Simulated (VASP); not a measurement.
# CsCl (Pm-3m) in VASP: a series of runs

The runs below take CsCl through single point, with r2SCAN.

Everything below comes from runs of VASP 6.6.1. Logs are shortened: lines on timing, memory, paths and dates and some standing lists are left out, and cuts for length are marked.

**1. The cell of the first run**

Symmetry: Pm-3m, No. 221, cubic system. Conventional cell: a = 3.793 Å, b = 3.793 Å, c = 3.793 Å, α = 90.00°, β = 90.00°, γ = 90.00°. Within 4.3 Å of Cs (site symmetry m-3m) lie 8 Cl at 3.28 Å and 6 Cs at 3.79 Å. Cl (site symmetry m-3m) has 8 Cs at 3.28 Å and 6 Cl at 3.79 Å within 4.3 Å.

**2. Single point, r2SCAN (strain -0.080 along x and y, -0.080 along z)**

POSCAR

```
CsCl
1.0
    3.7931600000      0.0000000000      0.0000000000
    0.0000000000      3.7931600000      0.0000000000
    0.0000000000      0.0000000000      3.7931600000
Cs Cl
1 1
Direct
    0.0000000000      0.0000000000      0.0000000000
    0.5000000000      0.5000000000      0.5000000000
```

INCAR.step1

```
PREC = Accurate
ENCUT = 550
ISMEAR = 0
SIGMA = 0.05
LREAL = False
LASPH = True
NELM = 120
NBANDS = 15
GGA = PE
ALGO = Normal
EDIFF = 1E-5
LWAVE = True
LCHARG = False
GGA_COMPAT = False
```

INCAR.step2

```
PREC = Accurate
ENCUT = 550
EDIFF = 1E-6
ISMEAR = 0
SIGMA = 0.05
LREAL = False
LASPH = True
NELM = 120
ALGO = Normal
ISIF = 2
LWAVE = False
LCHARG = False
METAGGA = R2SCAN
LMIXTAU = True
NBANDS = 15
ISTART = 1
GGA_COMPAT = False
```

KPOINTS

```
regular mesh
0
Gamma
  6 6 6
```

Potentials or basis: VASP PAW PBE potentials, release 64 (Cs_sv, Cl).

Started as:

```sh
$ cat potpaw_PBE.64/Cs_sv/POTCAR potpaw_PBE.64/Cl/POTCAR > POTCAR
$ cp INCAR.step1 INCAR
$ mpirun -np 1 vasp_std > vasp.out
$ cp INCAR.step2 INCAR
$ mpirun -np 1 vasp_std > vasp.out
```

OUTCAR:

```text
PREC = Accurate
   ENCUT = 550
   EDIFF = 1E-6
   ISMEAR = 0
   LREAL = False
   LASPH = True
   NELM = 120
   ISIF = 2
   METAGGA = R2SCAN
   ISTART = 1

 ion  position               nearest neighbor table
   1  0.000  0.000  0.000-
   2  0.500  0.500  0.500-

  LATTYP: Found a simple cubic cell.
 ALAT       =     3.7931600000

  Lattice vectors:

 A1 = (   3.7931600000,   0.0000000000,   0.0000000000)
 A2 = (   0.0000000000,   3.7931600000,   0.0000000000)
 A3 = (   0.0000000000,   0.0000000000,   3.7931600000)

Analysis of symmetry for initial positions (statically):
=====================================================================
 Subroutine PRICEL returns:
 Original cell was already a primitive cell.

 Routine SETGRP: Setting up the symmetry group for a
 simple cubic supercell.

 Subroutine GETGRP returns: Found 48 space group operations
 (whereof 48 operations were pure point group operations)
 out of a pool of 48 trial point group operations.

The static configuration has the point symmetry O_h .

Analysis of symmetry for dynamics (positions and initial velocities):
=====================================================================
 Subroutine PRICEL returns:
 Original cell was already a primitive cell.

 Routine SETGRP: Setting up the symmetry group for a
 simple cubic supercell.

 Subroutine GETGRP returns: Found 48 space group operations
 (whereof 48 operations were pure point group operations)
 out of a pool of 48 trial point group operations.

The dynamic configuration has the point symmetry O_h .

 Subroutine INISYM returns: Found 48 space group operations
 (whereof 48 operations are pure point group operations),
 and found     1 'primitive' translations

----------------------------------------------------------------------------------------

                                     Primitive cell

  volume of cell :      54.5762

  direct lattice vectors                    reciprocal lattice vectors
     3.793160000  0.000000000  0.000000000     0.263632433  0.000000000  0.000000000
     0.000000000  3.793160000  0.000000000     0.000000000  0.263632433  0.000000000
     0.000000000  0.000000000  3.793160000     0.000000000  0.000000000  0.263632433

  length of vectors
     3.793160000  3.793160000  3.793160000     0.263632433  0.263632433  0.263632433

  position of ions in fractional coordinates (direct lattice)
     0.000000000  0.000000000  0.000000000
     0.500000000  0.500000000  0.500000000

  ion indices of the primitive-cell ions
   primitive index   ion index
                 1           1
                 2           2

----------------------------------------------------------------------------------------

 KPOINTS: regular mesh

Automatic generation of k-mesh.
 Grid dimensions read from file:
 generate k-points for:    6    6    6

 Generating k-lattice:

  Cartesian coordinates                     Fractional coordinates (reciprocal lattice)
     0.043938739  0.000000000  0.000000000     0.166666667  0.000000000  0.000000000
     0.000000000  0.043938739  0.000000000     0.000000000  0.166666667  0.000000000
     0.000000000  0.000000000  0.043938739     0.000000000  0.000000000  0.166666667

  Length of vectors
     0.043938739  0.043938739  0.043938739

  Shift w.r.t. Gamma in fractional coordinates (k-lattice)
     0.000000000  0.000000000  0.000000000

 Subroutine IBZKPT returns following result:
 ===========================================

 Found     20 irreducible k-points:

 Following reciprocal coordinates:
            Coordinates               Weight
  0.000000  0.000000  0.000000      1.000000
  0.166667  0.000000  0.000000      6.000000
  0.333333  0.000000  0.000000      6.000000
  0.500000  0.000000  0.000000      3.000000
  0.166667  0.166667  0.000000     12.000000
  0.333333  0.166667  0.000000     24.000000
[... 12 lines left out ...]
  0.500000  0.500000  0.333333      6.000000
  0.500000  0.500000  0.500000      1.000000
   k-points           NKPTS =     20   k-points in BZ     NKDIM =     20   number of bands    NBANDS=     15
   number of dos      NEDOS =    301   number of ions     NIONS =      2
   total plane-waves  NPLWV =  27000
   dimension x,y,z NGX =    30 NGY =   30 NGZ =   30
   dimension x,y,z NGXF=    60 NGYF=   60 NGZF=   60
   ions per type =               1   1
   NGX,Y,Z   is equivalent  to a cutoff of  13.15, 13.15, 13.15 a.u.
   NGXF,Y,Z  is equivalent  to a cutoff of  26.30, 26.30, 26.30 a.u.
 SYSTEM =  unknown system
   PREC   = accura    normal or accurate (medium, high low for compatibility)
   ISTART =      1    job   : 0-new  1-cont  2-samecut
   ICHARG =      0    charge: 1-file 2-atom 10-const
   ISPIN  =      1    spin polarized calculation?
   LNONCOLLINEAR =      F non collinear calculations
   LSORBIT =      F    spin-orbit coupling
   LASPH  =      T    aspherical Exc in radial PAW
   ENCUT  =  550.0 eV  40.42 Ry    6.36 a.u.   7.25  7.25  7.25*2*pi/ulx,y,z
   NELM   =    120;   NELMIN=  2; NELMDL=  0     # of ELM steps
   EDIFF  = 0.1E-05   stopping-criterion for ELM
   LREAL  =      F    real-space projection
   EDIFFG = 0.1E-04   stopping-criterion for IOM
   NSW    =      0    number of steps for IOM
   IBRION =     -1    ionic relax: 0-MD 1-quasi-New 2-CG
   NFREE  =      0    steps in history (QN), initial steepest desc. (CG)
   ISIF   =      2    stress and relaxation
   ISYM   =      2    0-nonsym 1-usesym 2-fastsym
   POTIM  = 0.5000    time-step for ionic-motion
   TEBEG  =    0.0;   TEEND  =   0.0 temperature during run
   PSTRESS=    0.0 pullay stress
   NELECT =      16.0000    total number of electrons
   NUPDOWN=      -1.0000    fix difference up-down
   EMIN   =  10.00;   EMAX   =-10.00  energy-range for DOS
   EFERMI =   0.00;   METHOD = LEGACY
   ISMEAR =     0;   SIGMA  =   0.05  broadening in eV -4-tet -1-fermi 0-gaus
   EFERMI_NEDOS =   21; number of points for ismear=-14 and -15
   IALGO  =     38    algorithm
   IMIX   =      4    mixing-type and parameters
     AMIX     =   0.40;   BMIX     =  1.00
     AMIX_MAG =   1.60;   BMIX_MAG =  1.00
  volume/ion in A,a.u.               =      27.29       184.15
  Fermi-wavevector in a.u.,A,eV,Ry     =   1.087544  2.055161 16.092329  1.182753
  Thomas-Fermi vector in A             =   2.223706
   LORBIT       =      0    0 simple, 1 ext, 2 COOP (PROOUT), +10 PAW based schemes
   METAGGA = R2SCAN    functional components
   LHFCALC =     F    Hartree Fock is set to
   AEXX    =    0.0000 exact exchange contribution
   IVDW    =     0    specifies the selected vdW correction
   LEPSILON=     F    determine dielectric tensor
   LRPA    =     F    only Hartree local field effects (RPA)
 non-spin polarized calculation
 Gauss-broadening in eV      SIGMA  =   0.05
  energy-cutoff  :      550.00
  volume of cell :       54.58
 maximum number of plane-waves:      1628
 NGX is ok and might be reduce to    30
   NGX = 15   NGY = 15   NGZ = 15

 number of electron      16.0000003 magnetization

 Free energy of the ion-electron system (eV)
  ---------------------------------------------------
  ext. energy  EPLUGINS =         0.00000000
  ---------------------------------------------------
  free energy    TOTEN  =       -35.14059213 eV

  energy without entropy =      -35.14059213  energy(sigma->0) =      -35.14059213

 E-fermi :   1.2670     XC(G=0):  -9.9312

 val. band max:        0.9757899360   @ k =   0.0000   0.0000   0.0000
 cond. band min:       6.4168636192   @ k =   0.0000   0.0000   0.0000
 fundamental gap:      5.4410736832
 Fermi energy:         1.2669802464

 k-point     1 :       0.0000    0.0000    0.0000
  band No.  band energies     occupation
      1     -18.8643      2.00000
      2     -12.2049      2.00000
      3      -4.7196      2.00000
      4      -4.7196      2.00000
      5      -4.7196      2.00000
      6       0.9758      2.00000
      7       0.9758      2.00000
      8       0.9758      2.00000
      9       6.4169      0.00000
     10       6.4169      0.00000
     11       8.5534      0.00000
     12      12.4731      0.00000
     13      12.4731      0.00000
     14      12.4731      0.00000
     15      15.7157      0.00000

 k-point     2 :       0.1667    0.0000    0.0000
  band No.  band energies     occupation
      1     -18.8043      2.00000
      2     -12.2649      2.00000
      3      -4.9428      2.00000
      4      -4.6345      2.00000
      5      -4.6345      2.00000
      6       0.4547      2.00000
      7       0.8310      2.00000
      8       0.8310      2.00000
      9       6.6620      0.00000
     10       7.3654      0.00000
     11       9.3771      0.00000
     12      12.2650      0.00000
     13      12.2650      0.00000
     14      12.7043      0.00000
     15      13.9074      0.00000

 k-point     3 :       0.3333    0.0000    0.0000
  band No.  band energies     occupation
      1     -18.6786      2.00000
      2     -12.4018      2.00000
      3      -5.2902      2.00000
      4      -4.4499      2.00000
      5      -4.4499      2.00000
      6      -0.4264      2.00000
      7       0.5227      2.00000
      8       0.5227      2.00000
      9       7.3247      0.00000
     10       9.4438      0.00000
     11      11.1563      0.00000
     12      11.7216      0.00000
     13      12.1456      0.00000
     14      12.1456      0.00000
     15      13.3244      0.00000
[... 271 lines left out ...]
 k-point    19 :       0.5000    0.5000    0.3333
  band No.  band energies     occupation
      1     -18.3006      2.00000
      2     -12.0324      2.00000
      3      -5.7846      2.00000
      4      -5.7846      2.00000
      5      -5.2922      2.00000
      6      -0.6436      2.00000
      7      -0.6098      2.00000
      8      -0.6098      2.00000
      9      10.4073      0.00000
     10      10.8119      0.00000
     11      10.8119      0.00000
     12      11.5639      0.00000
     13      14.6592      0.00000
     14      14.6592      0.00000
     15      15.9178      0.00000

 k-point    20 :       0.5000    0.5000    0.5000
  band No.  band energies     occupation
      1     -18.2569      2.00000
      2     -11.9863      2.00000
      3      -5.6138      2.00000
      4      -5.6138      2.00000
      5      -5.6138      2.00000
      6      -0.9870      2.00000
      7      -0.9870      2.00000
      8      -0.9870      2.00000
      9      11.3513      0.00000
     10      11.3513      0.00000
     11      11.3513      0.00000
     12      13.9041      0.00000
     13      13.9041      0.00000
     14      13.9041      0.00000
     15      16.0064      0.00000

------------------------ aborting loop because EDIFF is reached ----------------------------------------

  FORCE on cell =-STRESS in cart. coord.  units (eV):
  Direction    XX          YY          ZZ          XY          YZ          ZX
  --------------------------------------------------------------------------------------
  -------------------------------------------------------------------------------------
  Total        3.2859248      3.2859248      3.2859248     -0.0000000     -0.0000000     -0.0000000
  in kB       96.4638774     96.4638774     96.4638774     -0.0000000     -0.0000000     -0.0000000
  external PRESSURE =      96.4638774 kB  Pullay stress =       0.0000000 kB

 VOLUME and BASIS-vectors are now :
 -----------------------------------------------------------------------------
  energy-cutoff  :      550.00
  volume of cell :       54.58
      direct lattice vectors                 reciprocal lattice vectors
     3.793160000  0.000000000  0.000000000     0.263632433  0.000000000  0.000000000
     0.000000000  3.793160000  0.000000000     0.000000000  0.263632433  0.000000000
     0.000000000  0.000000000  3.793160000     0.000000000  0.000000000  0.263632433

 POSITION                                       TOTAL-FORCE (eV/Angst)
 -----------------------------------------------------------------------------------
      0.00000      0.00000      0.00000         0.000000      0.000000      0.000000
      1.89658      1.89658      1.89658         0.000000      0.000000      0.000000
 -----------------------------------------------------------------------------------
    total drift:                                0.000000      0.000000     -0.000000

  FREE ENERGIE OF THE ION-ELECTRON SYSTEM (eV)
  ---------------------------------------------------
  free  energy   TOTEN  =       -35.1405921304 eV

  energy  without entropy=      -35.1405921304  energy(sigma->0) =      -35.14059213
```

Run time: 1.9 min. Hardware: 1 thread of Intel Xeon 8259CL, shared host; peak memory 0.17 GiB.

What came out:

```yaml
Free_energy: -35.1406 eV
Pressure: 9.6 GPa
Band_gap_on_the_k_mesh: 5.44 eV
```

Caveat: the cell differs from its parent crystal (strain -0.080 along x and y, -0.080 along z); the cell stands under pressure; the PAW data sets were made with another functional, which shifts forces and pressure a little; spin-orbit coupling is left out, which moves the levels of the heavy elements. A k mesh can miss the band edges.

**3. Single point, r2SCAN (strain -0.040 along x and y, -0.040 along z)**

POSCAR

```
CsCl
1.0
    3.9580800000      0.0000000000      0.0000000000
    0.0000000000      3.9580800000      0.0000000000
    0.0000000000      0.0000000000      3.9580800000
Cs Cl
1 1
Direct
    0.0000000000      0.0000000000      0.0000000000
    0.5000000000      0.5000000000      0.5000000000
```

INCAR.step1

```
SYSTEM = CsCl
  ALGO = Normal
  EDIFF = 1E-5
  ENCUT = 550
  GGA = PE
  GGA_COMPAT = .False.
  ISMEAR = 0
  LASPH = .True.
  LCHARG = .False.
  LREAL = .False.
  LWAVE = .True.
  NBANDS = 15
  NELM = 120
  PREC = Accurate
  SIGMA = 0.05
```

INCAR.step2

```
SYSTEM = CsCl
  ALGO = Normal
  EDIFF = 1E-6
  ENCUT = 550
  GGA_COMPAT = .False.
  ISIF = 2
  ISMEAR = 0
  ISTART = 1
  LASPH = .True.
  LCHARG = .False.
  LMIXTAU = .True.
  LREAL = .False.
  LWAVE = .False.
  METAGGA = R2SCAN
  NBANDS = 15
  NELM = 120
  PREC = Accurate
  SIGMA = 0.05
```

KPOINTS

```
k-points
0
Gamma
  6 6 6
  0 0 0
```

Potentials or basis: VASP PAW PBE potentials, release 64 (Cs_sv, Cl).

Started as:

```sh
$ cat potpaw_PBE.64/Cs_sv/POTCAR potpaw_PBE.64/Cl/POTCAR > POTCAR
$ cp INCAR.step1 INCAR
$ mpirun -np 1 vasp_std > vasp.out
$ cp INCAR.step2 INCAR
$ mpirun -np 1 vasp_std > vasp.out
```

Run time: 2 min. Hardware: 1 thread of Intel Xeon 8259CL, shared host; peak memory 0.18 GiB.

Results (log left out):

```yaml
Free_energy: -35.4344 eV
Pressure: 3.6 GPa
Band_gap_on_the_k_mesh: 5.74 eV
```

Levels at points of the mesh, in eV from the valence-band top:
```
           k point  band 6  band 7  band 8  band 9  band 10  band 11
(0.00, 0.00, 0.00)    0.00    0.00    0.00    5.74     5.74     6.74
(0.50, 0.00, 0.00)   -1.43   -0.38   -0.38    6.97     8.94     9.84
(0.50, 0.50, 0.00)   -0.45   -0.45   -0.16    6.67     6.74     8.74
(0.50, 0.50, 0.50)   -1.46   -1.46   -1.46    9.75     9.75     9.75
```

Caveat: the cell differs from its parent crystal (strain -0.040 along x and y, -0.040 along z); the cell stands under pressure; the PAW data sets were made with another functional, which shifts forces and pressure a little; spin-orbit coupling is left out, which moves the levels of the heavy elements. A k mesh can miss the band edges.
